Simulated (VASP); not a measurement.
Crystal: Si3Ge.

```
Si Ge
1.0
     2.23651    1.29125    4.13516
    -2.23651    1.29125    4.13516
     0.00000   -2.58250    4.13516
Si Ge
3 1
Direct
  0.62734 0.62734 0.62734
  0.42546 0.42546 0.42546
  0.10946 0.10946 0.10946
  0.87605 0.87605 0.87605
```

The cell was generated, and may not be a known phase.

* Program: VASP 6.6.1
* Task: relaxation of cell and atoms
* Functional: PBE
* Potentials or basis: VASP PAW PBE potentials, release 64 (Si, Ge_d)
* Cutoff: 500 eV
* k mesh: 5 × 5 × 5
* Occupations: gaussian, width 0.2 eV
* Spin: no spin polarisation

At the start: pressure -3.9 GPa; volume 17.91 Å³/atom.

Task: How do energy, volume and symmetry change on relaxing?

Result: Over 17 steps the energy falls by 72.0 meV/atom and the volume is 16.10 Å³/atom (-10.1 %); space group R3m (No. 160, to 0.1 Å) before, R-3m (No. 166, to 0.1 Å).

The path:
```tsv
step	energy change (eV)	largest force (eV/Å)	pressure (GPa)	volume (Å³)
1	0.0000	0.4360	-3.86	71.65
2	-0.0916	0.5416	0.18	67.26
3	-0.0939	0.5746	1.01	66.47
4	-0.1273	0.4439	0.44	66.52
5	-0.1813	0.2786	-0.58	66.63
6	-0.1997	0.4721	-0.69	66.83
7	-0.2095	0.2368	-0.85	66.75
8	-0.2100	0.2748	-0.84	66.76
9	-0.2230	0.3668	1.17	64.88
10	-0.2230	0.3705	1.31	64.80
11	-0.2324	0.3521	1.27	64.66
12	-0.2551	0.2865	1.38	64.24
13	-0.2727	0.1786	1.96	63.39
14	-0.2797	0.0951	-1.12	65.65
15	-0.2832	0.1271	-0.08	64.79
16	-0.2850	0.1068	-0.06	64.69
17	-0.2881	0.0458	0.05	64.38
```

Final structure:
```
CELL_PARAMETERS angstrom
2.14708 1.23962 4.03161
-2.14708 1.23962 4.03161
0.00000 -2.47923 4.03161
ATOMIC_POSITIONS crystal
Si 0.65200 0.65200 0.65200
Si 0.38197 0.38197 0.38197
Si 0.11910 0.11910 0.11910
Ge 0.88524 0.88524 0.88524
```

Caveat: the highest band is partly filled, so the run has too few bands; the relaxation stopped at a loose force limit of 0.08 eV/Å, so its end isn't a converged minimum.

Cost: the PBE cell relaxation behind this (4 atoms in its input) took 4.5 min of wall time on one MPI rank of Intel Xeon 8481C. Launch command: `mpirun -np 1 vasp_std > vasp.out`. The host was shared with other jobs, which can slow a run.
